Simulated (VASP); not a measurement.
# Si (Ia-3) in VASP: relaxation of cell and atoms with PBEsol

Aim: the relaxation of cell and atoms of Si with PBEsol.

Everything below comes from runs of VASP 6.6.1. Logs are shortened: lines on timing, memory, paths and dates and some standing lists are left out, and cuts for length are marked.

### Step 1. The cell of the first run

Symmetry: Ia-3, No. 206, cubic system. The conventional cell has a = 6.656 Å, b = 6.656 Å, c = 6.656 Å, α = 90.00°, β = 90.00°, γ = 90.00°. Within 3.1 Å of Si (site symmetry 3) lie 4 Si at 2.34 to 2.39 Å.

### Step 2. Relaxation of cell and atoms, PBEsol

Contents of INCAR:

```
PREC = Accurate
ENCUT = 600
EDIFF = 1E-6
ISMEAR = 0
SIGMA = 0.1
LREAL = False
LASPH = True
NELM = 60
ALGO = Normal
ISIF = 3
LWAVE = False
LCHARG = False
GGA = PS
IBRION = 2
NSW = 100
EDIFFG = -0.01
```

Contents of KPOINTS:

```
Automatic mesh
0
Gamma
  8 8 8
```

Contents of POSCAR:

```
Si
1.0
   -3.3278250000      3.3278250000      3.3278250000
    3.3278250000     -3.3278250000      3.3278250000
    3.3278250000      3.3278250000     -3.3278250000
Si
8
Direct
    0.2031140000      0.5000000000      0.0000000000
    0.0000000000      0.2031140000      0.5000000000
    0.5000000000      0.0000000000      0.2031140000
    0.2968860000      0.2968860000      0.2968860000
    0.7968860000      0.5000000000      0.0000000000
    0.0000000000      0.7968860000      0.5000000000
    0.5000000000      0.0000000000      0.7968860000
    0.7031140000      0.7031140000      0.7031140000
```

Potentials or basis: VASP PAW PBE potentials, release 64 (Si).

Started as:

```bash
$ cat potpaw_PBE.64/Si/POTCAR > POTCAR
$ mpirun -np 1 vasp_std > vasp.out
```

OUTCAR:

```text
PREC = Accurate
   ENCUT = 600
   EDIFF = 1E-6
   ISMEAR = 0
   LREAL = False
   LASPH = True
   NELM = 60
   ISIF = 3
   GGA = PS
   IBRION = 2
   NSW = 100
   EDIFFG = -0.01

 ion  position               nearest neighbor table
   1  0.203  0.500  0.000-   5 2.34   4 2.39   3 2.39   2 2.39
   2  0.000  0.203  0.500-   6 2.34   4 2.39   1 2.39   3 2.39
   3  0.500  0.000  0.203-   7 2.34   4 2.39   1 2.39   2 2.39
   4  0.297  0.297  0.297-   8 2.34   2 2.39   3 2.39   1 2.39
   5  0.797  0.500  0.000-   1 2.34   6 2.39   8 2.39   7 2.39
   6  0.000  0.797  0.500-   2 2.34   8 2.39   5 2.39   7 2.39
   7  0.500  0.000  0.797-   3 2.34   5 2.39   8 2.39   6 2.39
   8  0.703  0.703  0.703-   4 2.34   5 2.39   6 2.39   7 2.39

  LATTYP: Found a body centered cubic cell.
 ALAT       =     6.6556500000

  Lattice vectors:

 A1 = (  -3.3278250000,   3.3278250000,   3.3278250000)
 A2 = (   3.3278250000,  -3.3278250000,   3.3278250000)
 A3 = (   3.3278250000,   3.3278250000,  -3.3278250000)

Analysis of symmetry for initial positions (statically):
=====================================================================
 Subroutine PRICEL returns:
 Original cell was already a primitive cell.

 Routine SETGRP: Setting up the symmetry group for a
 body centered cubic supercell.

 Subroutine GETGRP returns: Found 24 space group operations
 (whereof  6 operations were pure point group operations)
 out of a pool of 48 trial point group operations.

The static configuration has the point symmetry S_6 .
 The point group associated with its full space group is T_h .

Analysis of symmetry for dynamics (positions and initial velocities):
=====================================================================
 Subroutine PRICEL returns:
 Original cell was already a primitive cell.

 Routine SETGRP: Setting up the symmetry group for a
 body centered cubic supercell.

 Subroutine GETGRP returns: Found 24 space group operations
 (whereof  6 operations were pure point group operations)
 out of a pool of 48 trial point group operations.

The dynamic configuration has the point symmetry S_6 .
 The point group associated with its full space group is T_h .

 Subroutine INISYM returns: Found 24 space group operations
 (whereof  6 operations are pure point group operations),
 and found     1 'primitive' translations

----------------------------------------------------------------------------------------

                                     Primitive cell

  volume of cell :     147.4149

  direct lattice vectors                    reciprocal lattice vectors
    -3.327825000  3.327825000  3.327825000     0.000000000  0.150248285  0.150248285
     3.327825000 -3.327825000  3.327825000     0.150248285  0.000000000  0.150248285
     3.327825000  3.327825000 -3.327825000     0.150248285  0.150248285  0.000000000

  length of vectors
     5.763961979  5.763961979  5.763961979     0.212483163  0.212483163  0.212483163

  position of ions in fractional coordinates (direct lattice)
     0.203114000  0.500000000  0.000000000
     0.000000000  0.203114000  0.500000000
     0.500000000  0.000000000  0.203114000
     0.296886000  0.296886000  0.296886000
     0.796886000  0.500000000  0.000000000
     0.000000000  0.796886000  0.500000000
     0.500000000  0.000000000  0.796886000
     0.703114000  0.703114000  0.703114000

  ion indices of the primitive-cell ions
   primitive index   ion index
                 1           1
                 2           2
                 3           3
                 4           4
                 5           5
                 6           6
                 7           7
                 8           8

----------------------------------------------------------------------------------------

 KPOINTS: Automatic mesh

Automatic generation of k-mesh.
 Grid dimensions read from file:
 generate k-points for:    8    8    8

 Generating k-lattice:

  Cartesian coordinates                     Fractional coordinates (reciprocal lattice)
     0.000000000  0.018781036  0.018781036     0.125000000  0.000000000  0.000000000
     0.018781036  0.000000000  0.018781036     0.000000000  0.125000000  0.000000000
     0.018781036  0.018781036  0.000000000     0.000000000  0.000000000  0.125000000

  Length of vectors
     0.026560395  0.026560395  0.026560395

  Shift w.r.t. Gamma in fractional coordinates (k-lattice)
     0.000000000  0.000000000  0.000000000

 Subroutine IBZKPT returns following result:
 ===========================================

 Found     35 irreducible k-points:

 Following reciprocal coordinates:
            Coordinates               Weight
  0.000000  0.000000  0.000000      1.000000
  0.125000  0.000000  0.000000     12.000000
  0.250000  0.000000  0.000000     12.000000
  0.375000  0.000000  0.000000     12.000000
  0.500000  0.000000  0.000000      6.000000
  0.125000  0.125000  0.000000     24.000000
[... 16 lines left out ...]
  0.500000  0.500000  0.125000     12.000000
 -0.375000  0.500000  0.125000     24.000000
 [... further k-points ...]
   k-points           NKPTS =     35   k-points in BZ     NKDIM =     35   number of bands    NBANDS=     21
   number of dos      NEDOS =    301   number of ions     NIONS =      8
   total plane-waves  NPLWV = 110592
   dimension x,y,z NGX =    48 NGY =   48 NGZ =   48
   dimension x,y,z NGXF=    96 NGYF=   96 NGZF=   96
   ions per type =               8
   NGX,Y,Z   is equivalent  to a cutoff of  13.84, 13.84, 13.84 a.u.
   NGXF,Y,Z  is equivalent  to a cutoff of  27.69, 27.69, 27.69 a.u.
 SYSTEM =  unknown system
   PREC   = accura    normal or accurate (medium, high low for compatibility)
   ISTART =      0    job   : 0-new  1-cont  2-samecut
   ICHARG =      2    charge: 1-file 2-atom 10-const
   ISPIN  =      1    spin polarized calculation?
   LNONCOLLINEAR =      F non collinear calculations
   LSORBIT =      F    spin-orbit coupling
   LASPH  =      T    aspherical Exc in radial PAW
   ENCUT  =  600.0 eV  44.10 Ry    6.64 a.u.  11.51 11.51 11.51*2*pi/ulx,y,z
   NELM   =     60;   NELMIN=  2; NELMDL= -5     # of ELM steps
   EDIFF  = 0.1E-05   stopping-criterion for ELM
   LREAL  =      F    real-space projection
   EDIFFG = -.1E-01   stopping-criterion for IOM
   NSW    =    100    number of steps for IOM
   IBRION =      2    ionic relax: 0-MD 1-quasi-New 2-CG
   NFREE  =      1    steps in history (QN), initial steepest desc. (CG)
   ISIF   =      3    stress and relaxation
   ISYM   =      2    0-nonsym 1-usesym 2-fastsym
   POTIM  = 0.5000    time-step for ionic-motion
   TEBEG  =    0.0;   TEEND  =   0.0 temperature during run
   PSTRESS=    0.0 pullay stress
   NELECT =      32.0000    total number of electrons
   NUPDOWN=      -1.0000    fix difference up-down
   EMIN   =  10.00;   EMAX   =-10.00  energy-range for DOS
   EFERMI =   0.00;   METHOD = LEGACY
   ISMEAR =     0;   SIGMA  =   0.10  broadening in eV -4-tet -1-fermi 0-gaus
   EFERMI_NEDOS =   21; number of points for ismear=-14 and -15
   IALGO  =     38    algorithm
   IMIX   =      4    mixing-type and parameters
     AMIX     =   0.40;   BMIX     =  1.00
     AMIX_MAG =   1.60;   BMIX_MAG =  1.00
  volume/ion in A,a.u.               =      18.43       124.35
  Fermi-wavevector in a.u.,A,eV,Ry     =   0.983885  1.859273 13.170844  0.968030
  Thomas-Fermi vector in A             =   2.115076
   LORBIT       =      0    0 simple, 1 ext, 2 COOP (PROOUT), +10 PAW based schemes
   GGA     = PS    functional components
   LHFCALC =     F    Hartree Fock is set to
   AEXX    =    0.0000 exact exchange contribution
   IVDW    =     0    specifies the selected vdW correction
   LEPSILON=     F    determine dielectric tensor
   LRPA    =     F    only Hartree local field effects (RPA)
 conjugate gradient relaxation of ions
 non-spin polarized calculation
 Gauss-broadening in eV      SIGMA  =   0.10
  energy-cutoff  :      600.00
  volume of cell :      147.41
 maximum number of plane-waves:      4945
 NGX is ok and might be reduce to    48

--------------------------------------- Ionic step        1  -------------------------------------------

 number of electron      32.0000000 magnetization

 Free energy of the ion-electron system (eV)
  ---------------------------------------------------
  ext. energy  EPLUGINS =         0.00000000
  ---------------------------------------------------
  free energy    TOTEN  =       -44.99776201 eV

  energy without entropy =      -44.99284568  energy(sigma->0) =      -44.99530385

------------------------ aborting loop because EDIFF is reached ----------------------------------------

  FORCE on cell =-STRESS in cart. coord.  units (eV):
  Direction    XX          YY          ZZ          XY          YZ          ZX
  --------------------------------------------------------------------------------------
  -------------------------------------------------------------------------------------
  Total       -1.7751876     -1.7751876     -1.7751876      0.0000000      0.0000000     -0.0000000
  in kB      -19.2936062    -19.2936062    -19.2936062      0.0000000      0.0000000     -0.0000000
  external PRESSURE =     -19.2936062 kB  Pullay stress =       0.0000000 kB
[... 153 lines left out ...]
  energy  without entropy=      -45.0137186103  energy(sigma->0) =      -45.01650620

--------------------------------------- Ionic step        5  -------------------------------------------

 number of electron      31.9999999 magnetization

 Free energy of the ion-electron system (eV)
  ---------------------------------------------------
  ext. energy  EPLUGINS =         0.00000000
  ---------------------------------------------------
  free energy    TOTEN  =       -45.01986149 eV

  energy without entropy =      -45.01395102  energy(sigma->0) =      -45.01690626

 E-fermi :   7.2250     XC(G=0): -10.1374

 val. band max:        7.2095708249   @ k =   0.5000   0.5000   0.3750
 cond. band min:       7.2537682689   @ k =   0.5000   0.5000   0.3750
 fundamental gap:      0.0441974440
 Fermi energy:         7.2249610557

 k-point     1 :       0.0000    0.0000    0.0000
  band No.  band energies     occupation
      1      -5.5841      2.00000
      2      -1.1358      2.00000
      3      -0.7497      2.00000
      4      -0.7497      2.00000
      5      -0.7497      2.00000
      6       0.7245      2.00000
[... 550 lines left out ...]
      5      -0.4595      2.00000
      6      -0.0922      2.00000
[... 13 lines left out ...]
     20       9.1739      0.00000
     21       9.5106      0.00000

 [... further k-points ...]

------------------------ aborting loop because EDIFF is reached ----------------------------------------

  FORCE on cell =-STRESS in cart. coord.  units (eV):
  Direction    XX          YY          ZZ          XY          YZ          ZX
  --------------------------------------------------------------------------------------
  -------------------------------------------------------------------------------------
  Total        0.0152976      0.0152976      0.0152976     -0.0000000      0.0000000      0.0000000
  in kB        0.1702432      0.1702432      0.1702432     -0.0000000      0.0000000      0.0000000
  external PRESSURE =       0.1702432 kB  Pullay stress =       0.0000000 kB
[... 23 lines left out ...]
  FREE ENERGIE OF THE ION-ELECTRON SYSTEM (eV)
  ---------------------------------------------------
  free  energy   TOTEN  =       -45.0198614894 eV

  energy  without entropy=      -45.0139510241  energy(sigma->0) =      -45.01690626

 reached required accuracy - stopping structural energy minimisation
```

Run time: 9.5 min. Hardware: 1 thread of Intel Xeon 8259CL, shared host; peak memory 0.37 GiB.

What came out:

```
Free energy                           : -45.0199 eV
Relaxed volume                        : 18.00 Å³/atom
Relaxed cell                          : a = 5.719 Å, b = 5.719 Å, c = 5.719 Å, α = 109.47°, β = 109.47°, γ = 109.47°
Space group after relaxing (to 0.1 Å) : Ia-3 (No. 206)
Energy gained by relaxing             : 2.8 meV/atom
Ionic steps                           : 5
Pressure after relaxing               : 0.0 GPa
Band gap on the k mesh                : zero (bands 16 and 17 overlap by 0.21 eV)
```

The path:
```
step  energy change (eV)  largest force (eV/Å)  pressure (GPa)  volume (Å³)
   1              0.0000                0.0271           -1.93       147.41
   2             -0.0123                0.1600            1.25       142.73
   3             -0.0185                0.1105            0.04       144.42
   4             -0.0215                0.0435            0.02       144.15
   5             -0.0221                0.0000            0.02       143.97
```

Final structure:
```
Si
1.0
    -3.30168    3.30168    3.30168
     3.30168   -3.30168    3.30168
     3.30168    3.30168   -3.30168
Si
8
Direct
  0.20474 0.50000 0.00000
  0.00000 0.20474 0.50000
  0.50000 0.00000 0.20474
  0.29526 0.29526 0.29526
  0.79526 0.50000 0.00000
  0.00000 0.79526 0.50000
  0.50000 0.00000 0.79526
  0.70474 0.70474 0.70474
```

Levels at points of the mesh, in eV from the Fermi level:
| k point | band 12 | band 13 | band 14 | band 15 | band 16 | band 17 | band 18 | band 19 | band 20 | band 21 |
| --- | --- | --- | --- | --- | --- | --- | --- | --- | --- | --- |
| (0.00, 0.00, 0.00) | -4.20 | -4.20 | -1.48 | -1.48 | -0.82 | 1.69 | 1.69 | 1.69 | 3.75 | 3.75 |
| (0.50, 0.00, 0.00) | -2.67 | -2.15 | -2.15 | -1.33 | -1.33 | 0.33 | 0.33 | 2.00 | 2.00 | 2.12 |
| (0.50, 0.50, 0.50) | -2.65 | -2.65 | -0.67 | 0.23 | 0.23 | 0.23 | 2.86 | 2.86 | 2.86 | 2.93 |

Caveat: semilocal functionals underestimate gaps, and a narrow one can read as zero; the PAW data sets were made with another functional, which shifts forces and pressure a little.

The gap in the log of VASP goes by the Fermi energy; the results here count the filled bands.